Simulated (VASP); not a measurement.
# Cd3HgTe4 (P-43m) in VASP: notebook

Runs on Cd3HgTe4. Level: PBE. Tasks: single point.

All numbers are computed with VASP 6.6.1; they aren't measurements. Logs are shortened: lines on timing, memory, paths and dates and some standing lists are left out, and cuts for length are marked.

## 1. The cell of the first run

The structure is cubic, space group P-43m (No. 215). Conventional cell: a = 6.493 Å, b = 6.493 Å, c = 6.493 Å, α = 90.00°, β = 90.00°, γ = 90.00°. Within 3.7 Å of Cd (site symmetry -42m) lie 4 Te at 2.81 Å. Within 3.7 Å of Te (site symmetry 3m) lie 3 Cd at 2.81 Å and 1 Hg at 2.82 Å. Within 3.7 Å of Hg (site symmetry -43m) lie 4 Te at 2.82 Å.

## 2. Single point, PBE (volume changed by -6%)

File INCAR:

```
PREC = Accurate
ENCUT = 520
EDIFF = 1E-6
ISMEAR = 0
SIGMA = 0.01
LREAL = F
LASPH = T
NELM = 80
ALGO = Normal
ISIF = 2
LWAVE = F
LCHARG = F
GGA = PE
NBANDS = 46
```

File KPOINTS:

```
Automatic mesh
0
Gamma
  4 4 4
```

File POSCAR:

```
Cd3HgTe4
1.0
    6.4925204023      0.0000000000      0.0000000000
    0.0000000000      6.4925204023      0.0000000000
    0.0000000000      0.0000000000      6.4925204023
Cd Te Hg
3 4 1
Direct
    0.5000000000      0.0000000000      0.0000000000
    0.0000000000      0.5000000000      0.0000000000
    0.0000000000      0.0000000000      0.5000000000
    0.7509754704      0.2490245296      0.2490245296
    0.2490245296      0.7509754704      0.2490245296
    0.2490245296      0.2490245296      0.7509754704
    0.7509754704      0.7509754704      0.7509754704
    0.5000000000      0.5000000000      0.5000000000
```

Potentials or basis: VASP PAW PBE potentials, release 64 (Cd, Te, Hg).

Launch:

```sh
> cat potpaw_PBE.64/Cd/POTCAR potpaw_PBE.64/Te/POTCAR potpaw_PBE.64/Hg/POTCAR > POTCAR
> mpirun -np 1 vasp_std > vasp.out
```

OUTCAR:

```text
PREC = Accurate
   ENCUT = 520
   EDIFF = 1E-6
   ISMEAR = 0
   LREAL = F
   LASPH = T
   NELM = 80
   ISIF = 2
   GGA = PE

 ion  position               nearest neighbor table
   1  0.500  0.000  0.000-   4 2.81   5 2.81   6 2.81   7 2.81
   2  0.000  0.500  0.000-   4 2.81   5 2.81   6 2.81   7 2.81
   3  0.000  0.000  0.500-   4 2.81   5 2.81   6 2.81   7 2.81
   4  0.751  0.249  0.249-   1 2.81   2 2.81   3 2.81   8 2.82
   5  0.249  0.751  0.249-   1 2.81   2 2.81   3 2.81   8 2.82
   6  0.249  0.249  0.751-   1 2.81   2 2.81   3 2.81   8 2.82
   7  0.751  0.751  0.751-   1 2.81   2 2.81   3 2.81   8 2.82
   8  0.500  0.500  0.500-   4 2.82   5 2.82   6 2.82   7 2.82

  LATTYP: Found a simple cubic cell.
 ALAT       =     6.4925204023

  Lattice vectors:

 A1 = (   6.4925204023,   0.0000000000,   0.0000000000)
 A2 = (   0.0000000000,   6.4925204023,   0.0000000000)
 A3 = (   0.0000000000,   0.0000000000,   6.4925204023)

Analysis of symmetry for initial positions (statically):
=====================================================================
 Subroutine PRICEL returns:
 Original cell was already a primitive cell.

 Routine SETGRP: Setting up the symmetry group for a
 simple cubic supercell.

 Subroutine GETGRP returns: Found 24 space group operations
 (whereof 24 operations were pure point group operations)
 out of a pool of 48 trial point group operations.

The static configuration has the point symmetry T_d .

Analysis of symmetry for dynamics (positions and initial velocities):
=====================================================================
 Subroutine PRICEL returns:
 Original cell was already a primitive cell.

 Routine SETGRP: Setting up the symmetry group for a
 simple cubic supercell.

 Subroutine GETGRP returns: Found 24 space group operations
 (whereof 24 operations were pure point group operations)
 out of a pool of 48 trial point group operations.

The dynamic configuration has the point symmetry T_d .

 Subroutine INISYM returns: Found 24 space group operations
 (whereof 24 operations are pure point group operations),
 and found     1 'primitive' translations

----------------------------------------------------------------------------------------

                                     Primitive cell

  volume of cell :     273.6781

  direct lattice vectors                    reciprocal lattice vectors
     6.492520402  0.000000000  0.000000000     0.154023390  0.000000000  0.000000000
     0.000000000  6.492520402  0.000000000     0.000000000  0.154023390  0.000000000
     0.000000000  0.000000000  6.492520402     0.000000000  0.000000000  0.154023390

  length of vectors
     6.492520402  6.492520402  6.492520402     0.154023390  0.154023390  0.154023390

  position of ions in fractional coordinates (direct lattice)
     0.500000000  0.000000000  0.000000000
     0.000000000  0.500000000  0.000000000
     0.000000000  0.000000000  0.500000000
     0.750975470  0.249024530  0.249024530
     0.249024530  0.750975470  0.249024530
     0.249024530  0.249024530  0.750975470
     0.750975470  0.750975470  0.750975470
     0.500000000  0.500000000  0.500000000

  ion indices of the primitive-cell ions
   primitive index   ion index
                 1           1
                 2           2
                 3           3
                 4           4
                 5           5
                 6           6
                 7           7
                 8           8

----------------------------------------------------------------------------------------

 KPOINTS: Automatic mesh

Automatic generation of k-mesh.
 Grid dimensions read from file:
 generate k-points for:    4    4    4

 Generating k-lattice:

  Cartesian coordinates                     Fractional coordinates (reciprocal lattice)
     0.038505847  0.000000000  0.000000000     0.250000000  0.000000000  0.000000000
     0.000000000  0.038505847  0.000000000     0.000000000  0.250000000  0.000000000
     0.000000000  0.000000000  0.038505847     0.000000000  0.000000000  0.250000000

  Length of vectors
     0.038505847  0.038505847  0.038505847

  Shift w.r.t. Gamma in fractional coordinates (k-lattice)
     0.000000000  0.000000000  0.000000000

 Subroutine IBZKPT returns following result:
 ===========================================

 Found     10 irreducible k-points:

 Following reciprocal coordinates:
            Coordinates               Weight
  0.000000  0.000000  0.000000      1.000000
  0.250000  0.000000  0.000000      6.000000
  0.500000  0.000000  0.000000      3.000000
  0.250000  0.250000  0.000000     12.000000
  0.500000  0.250000  0.000000     12.000000
  0.500000  0.500000  0.000000      3.000000
  0.250000  0.250000  0.250000      8.000000
  0.500000  0.250000  0.250000     12.000000
  0.500000  0.500000  0.250000      6.000000
  0.500000  0.500000  0.500000      1.000000
   k-points           NKPTS =     10   k-points in BZ     NKDIM =     10   number of bands    NBANDS=     46
   number of dos      NEDOS =    301   number of ions     NIONS =      8
   total plane-waves  NPLWV = 110592
   dimension x,y,z NGX =    48 NGY =   48 NGZ =   48
   dimension x,y,z NGXF=    96 NGYF=   96 NGZF=   96
   ions per type =               3   4   1
   NGX,Y,Z   is equivalent  to a cutoff of  12.29, 12.29, 12.29 a.u.
   NGXF,Y,Z  is equivalent  to a cutoff of  24.58, 24.58, 24.58 a.u.
 SYSTEM =  unknown system
   PREC   = accura    normal or accurate (medium, high low for compatibility)
   ISTART =      0    job   : 0-new  1-cont  2-samecut
   ICHARG =      2    charge: 1-file 2-atom 10-const
   ISPIN  =      1    spin polarized calculation?
   LNONCOLLINEAR =      F non collinear calculations
   LSORBIT =      F    spin-orbit coupling
   LASPH  =      T    aspherical Exc in radial PAW
   ENCUT  =  520.0 eV  38.22 Ry    6.18 a.u.  12.07 12.07 12.07*2*pi/ulx,y,z
   NELM   =     80;   NELMIN=  2; NELMDL= -5     # of ELM steps
   EDIFF  = 0.1E-05   stopping-criterion for ELM
   LREAL  =      F    real-space projection
   EDIFFG = 0.1E-04   stopping-criterion for IOM
   NSW    =      0    number of steps for IOM
   IBRION =     -1    ionic relax: 0-MD 1-quasi-New 2-CG
   NFREE  =      0    steps in history (QN), initial steepest desc. (CG)
   ISIF   =      2    stress and relaxation
   ISYM   =      2    0-nonsym 1-usesym 2-fastsym
   POTIM  = 0.5000    time-step for ionic-motion
   TEBEG  =    0.0;   TEEND  =   0.0 temperature during run
   PSTRESS=    0.0 pullay stress
   NELECT =      72.0000    total number of electrons
   NUPDOWN=      -1.0000    fix difference up-down
   EMIN   =  10.00;   EMAX   =-10.00  energy-range for DOS
   EFERMI =   0.00;   METHOD = LEGACY
   ISMEAR =     0;   SIGMA  =   0.01  broadening in eV -4-tet -1-fermi 0-gaus
   EFERMI_NEDOS =   21; number of points for ismear=-14 and -15
   IALGO  =     38    algorithm
   IMIX   =      4    mixing-type and parameters
     AMIX     =   0.40;   BMIX     =  1.00
     AMIX_MAG =   1.60;   BMIX_MAG =  1.00
  volume/ion in A,a.u.               =      34.21       230.86
  Fermi-wavevector in a.u.,A,eV,Ry     =   1.048992  1.982308 14.971647  1.100385
  Thomas-Fermi vector in A             =   2.183937
   LORBIT       =      0    0 simple, 1 ext, 2 COOP (PROOUT), +10 PAW based schemes
   GGA     = PE    functional components
   LHFCALC =     F    Hartree Fock is set to
   AEXX    =    0.0000 exact exchange contribution
   IVDW    =     0    specifies the selected vdW correction
   LEPSILON=     F    determine dielectric tensor
   LRPA    =     F    only Hartree local field effects (RPA)
 non-spin polarized calculation
 Gauss-broadening in eV      SIGMA  =   0.01
  energy-cutoff  :      520.00
  volume of cell :      273.68
 maximum number of plane-waves:      7400
   NGX = 25   NGY = 25   NGZ = 25

 number of electron      71.9999981 magnetization

 Free energy of the ion-electron system (eV)
  ---------------------------------------------------
  ext. energy  EPLUGINS =         0.00000000
  ---------------------------------------------------
  free energy    TOTEN  =       -17.91976970 eV

  energy without entropy =      -17.91976970  energy(sigma->0) =      -17.91976970

 E-fermi :   2.5083     XC(G=0):  -8.5911

 val. band max:        2.4619951683   @ k =   0.0000   0.0000   0.0000
 cond. band min:       2.8073589708   @ k =   0.0000   0.0000   0.0000
 fundamental gap:      0.3453638024
 Fermi energy:         2.5083069509

 k-point     1 :       0.0000    0.0000    0.0000
  band No.  band energies     occupation
      1      -8.8674      2.00000
      2      -8.2959      2.00000
      3      -8.2959      2.00000
      4      -8.2959      2.00000
      5      -5.8719      2.00000
      6      -5.8719      2.00000
[... 38 lines left out ...]
     45       6.9820      0.00000
     46       6.9820      0.00000

 k-point     2 :       0.2500    0.0000    0.0000
  band No.  band energies     occupation
      1      -8.7850      2.00000
      2      -8.3771      2.00000
      3      -8.2967      2.00000
      4      -8.2967      2.00000
      5      -5.8611      2.00000
      6      -5.8611      2.00000
[... 38 lines left out ...]
     45       7.5550      0.00000
     46       7.5550      0.00000

 k-point     3 :       0.5000    0.0000    0.0000
  band No.  band energies     occupation
      1      -8.6080      2.00000
      2      -8.5532      2.00000
      3      -8.2975      2.00000
      4      -8.2975      2.00000
      5      -5.8402      2.00000
      6      -5.8402      2.00000
[... 332 lines left out ...]
     45       7.8115      0.00000
     46       7.8837      0.00000

 k-point    10 :       0.5000    0.5000    0.5000
  band No.  band energies     occupation
      1      -8.4793      2.00000
      2      -8.4170      2.00000
      3      -8.4170      2.00000
      4      -8.4170      2.00000
      5      -5.8562      2.00000
      6      -5.8562      2.00000
[... 38 lines left out ...]
     45       7.6191      0.00000
     46       7.6192      0.00000

------------------------ aborting loop because EDIFF is reached ----------------------------------------

  FORCE on cell =-STRESS in cart. coord.  units (eV):
  Direction    XX          YY          ZZ          XY          YZ          ZX
  --------------------------------------------------------------------------------------
  -------------------------------------------------------------------------------------
  Total        4.4232174      4.4232174      4.4232174     -0.0000000      0.0000000      0.0000000
  in kB       25.8945818     25.8945818     25.8945818     -0.0000000      0.0000000      0.0000000
  external PRESSURE =      25.8945818 kB  Pullay stress =       0.0000000 kB

 VOLUME and BASIS-vectors are now :
 -----------------------------------------------------------------------------
  energy-cutoff  :      520.00
  volume of cell :      273.68
      direct lattice vectors                 reciprocal lattice vectors
     6.492520402  0.000000000  0.000000000     0.154023390  0.000000000  0.000000000
     0.000000000  6.492520402  0.000000000     0.000000000  0.154023390  0.000000000
     0.000000000  0.000000000  6.492520402     0.000000000  0.000000000  0.154023390

 POSITION                                       TOTAL-FORCE (eV/Angst)
 -----------------------------------------------------------------------------------
      3.24626      0.00000      0.00000         0.000000      0.000000      0.000000
      0.00000      3.24626      0.00000         0.000000      0.000000      0.000000
      0.00000      0.00000      3.24626         0.000000      0.000000      0.000000
      4.87572      1.61680      1.61680        -0.002301      0.002301      0.002301
      1.61680      4.87572      1.61680         0.002301     -0.002301      0.002301
      1.61680      1.61680      4.87572         0.002301      0.002301     -0.002301
      4.87572      4.87572      4.87572        -0.002301     -0.002301     -0.002301
      3.24626      3.24626      3.24626         0.000000      0.000000      0.000000
 -----------------------------------------------------------------------------------
    total drift:                               -0.000000     -0.000000      0.000000

  FREE ENERGIE OF THE ION-ELECTRON SYSTEM (eV)
  ---------------------------------------------------
  free  energy   TOTEN  =       -17.9197696995 eV

  energy  without entropy=      -17.9197696995  energy(sigma->0) =      -17.91976970
```

Wall time 64 s (1 thread of Intel Xeon Platinum 8559C (Emerald Rapids), shared host); peak memory 0.39 GiB.

Results:

```yaml
Free_energy: -17.9198 eV
Pressure: 2.6 GPa
Largest_force: 0.004 eV/Å
Band_gap_on_the_k_mesh: 0.35 eV, direct
```

Forces on the atoms (eV/Å):
```
Cd   0.000  0.000  0.000
Cd   0.000  0.000  0.000
Cd   0.000  0.000  0.000
Te  -0.002  0.002  0.002
Te   0.002 -0.002  0.002
Te   0.002  0.002 -0.002
Te  -0.002 -0.002 -0.002
Hg   0.000  0.000  0.000
```

Caveat: the cell differs from its parent crystal (volume changed by -6%); spin-orbit coupling is left out, which moves the levels of the heavy elements.

## 3. Single point, PBE

This run uses another cell than the first one, of 35.31 Å³/atom, 1.032 times its volume.

File INCAR:

```
PREC = Accurate
ENCUT = 520
EDIFF = 1E-7
ISMEAR = 0
SIGMA = 0.01
LREAL = False
LASPH = True
NELM = 60
ALGO = Normal
ISIF = 2
LWAVE = False
LCHARG = False
GGA = PE
NBANDS = 46
```

KPOINTS is that of step 2.

File POSCAR:

```
Cd3HgTe4
1.0
    6.5613845992      0.0000000000      0.0000000000
    0.0000000000      6.5613845992      0.0000000000
    0.0000000000      0.0000000000      6.5613845992
Cd Te Hg
3 4 1
Direct
    0.5000000000      0.0000000000      0.0000000000
    0.0000000000      0.5000000000      0.0000000000
    0.0000000000      0.0000000000      0.5000000000
    0.7506753028      0.2493246972      0.2493246972
    0.2493246972      0.7506753028      0.2493246972
    0.2493246972      0.2493246972      0.7506753028
    0.7506753028      0.7506753028      0.7506753028
    0.5000000000      0.5000000000      0.5000000000
```

Potentials or basis: VASP PAW PBE potentials, release 64 (Cd, Te, Hg).

Launch:

```sh
> cat potpaw_PBE.64/Cd/POTCAR potpaw_PBE.64/Te/POTCAR potpaw_PBE.64/Hg/POTCAR > POTCAR
> mpirun -np 1 vasp_std > vasp.out
```

Run time: 84 s. Hardware: 1 thread of Intel Xeon Platinum 8559C (Emerald Rapids), shared host; peak memory 0.4 GiB.

It converged, with:

```yaml
Free_energy: -18.0235 eV
Pressure: 1.2 GPa
Largest_force: 0.018 eV/Å
Band_gap_on_the_k_mesh: 0.26 eV, direct
```

Forces in eV/Å, atoms in the order of the input:
```
Cd   0.000  0.000  0.000
Cd   0.000  0.000  0.000
Cd   0.000  0.000  0.000
Te   0.011 -0.011 -0.011
Te  -0.011  0.011 -0.011
Te  -0.011 -0.011  0.011
Te   0.011  0.011  0.011
Hg   0.000  0.000  0.000
```

Levels at points of the mesh, in eV from the valence-band top:
| k point | band 34 | band 35 | band 36 | band 37 | band 38 | band 39 |
| --- | --- | --- | --- | --- | --- | --- |
| (0.00, 0.00, 0.00) | 0.00 | 0.00 | 0.00 | 0.26 | 2.11 | 2.67 |
| (0.50, 0.00, 0.00) | -1.12 | -1.00 | -1.00 | 2.34 | 2.78 | 3.27 |
| (0.50, 0.50, 0.00) | -0.80 | -0.75 | -0.75 | 2.30 | 2.96 | 2.96 |
| (0.50, 0.50, 0.50) | -0.67 | -0.67 | -0.67 | 0.91 | 1.71 | 1.71 |

Caveat: spin-orbit coupling is left out, which moves the levels of the heavy elements.
